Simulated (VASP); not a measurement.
SbSe:

```
Sb Se
1.0
     2.05715    1.18770    3.68455
    -2.05715    1.18770    3.68455
     0.00000   -2.37539    3.68455
Sb Se
1 1
Direct
  0.23039 0.23039 0.23039
  0.76961 0.76961 0.76961
```

| Property | Result |
| --- | --- |
| Program | VASP 6.6.1 |
| Task | relaxation of cell and atoms |
| Functional | PBE |
| Potentials or basis | VASP PAW PBE potentials, release 64 (Sb, Se) |
| Cutoff | 600 eV |
| k mesh | 6 × 6 × 6 |
| Occupations | gaussian, width 0.1 eV |
| Spin | no spin polarisation |

At the start: pressure 4.6 GPa; volume 27.01 Å³/atom.

Q: Where does the relaxation end?

A: Over 16 steps the energy falls by 168.4 meV/atom and the volume is 25.68 Å³/atom (-4.9 %); space group R-3m (No. 166, to 0.05 Å).

The path:
```csv
step,energy change (eV),largest force (eV/Å),pressure (GPa),volume (Å³)
1,0.0000,1.1423,4.61,54.01
2,-0.0910,0.3268,-3.15,60.32
3,-0.1044,0.5149,-1.47,58.53
4,-0.1493,0.4810,-1.44,57.46
5,-0.2589,0.2705,-0.79,54.33
6,-0.0531,1.5288,9.15,48.32
7,-0.2835,0.0988,-0.08,53.23
8,-0.2898,0.0895,0.92,52.25
9,-0.3176,0.2177,-0.03,52.45
10,-0.3194,0.2330,-0.20,52.51
11,-0.3289,0.1458,-0.23,52.14
12,-0.3337,0.0320,-0.06,51.41
13,-0.3341,0.0528,-0.15,51.58
14,-0.3356,0.0425,0.48,51.13
15,-0.3356,0.0430,0.48,51.14
16,-0.3367,0.0244,0.25,51.36
```

Final structure:
```yaml
crystal:
  lattice:
    - [1.92248, 1.10994, 4.01118]
    - [-1.92248, 1.10994, 4.01118]
    - [0.00000, -2.21989, 4.01118]
  atoms:
    - { symbol: Sb, position: [0.25069, 0.25069, 0.25069] }
    - { symbol: Se, position: [0.74931, 0.74931, 0.74931] }
```

Caveat: the relaxation stopped at a loose force limit of 0.05 eV/Å, so its end isn't a converged minimum.

The PBE cell relaxation behind this (2 atoms in its input) took 2.8 min on one MPI rank of AMD EPYC 7R43 (Zen 3). The command was `mpirun -np 1 vasp_std > vasp.out`. The host was shared with other jobs, which can slow a run.
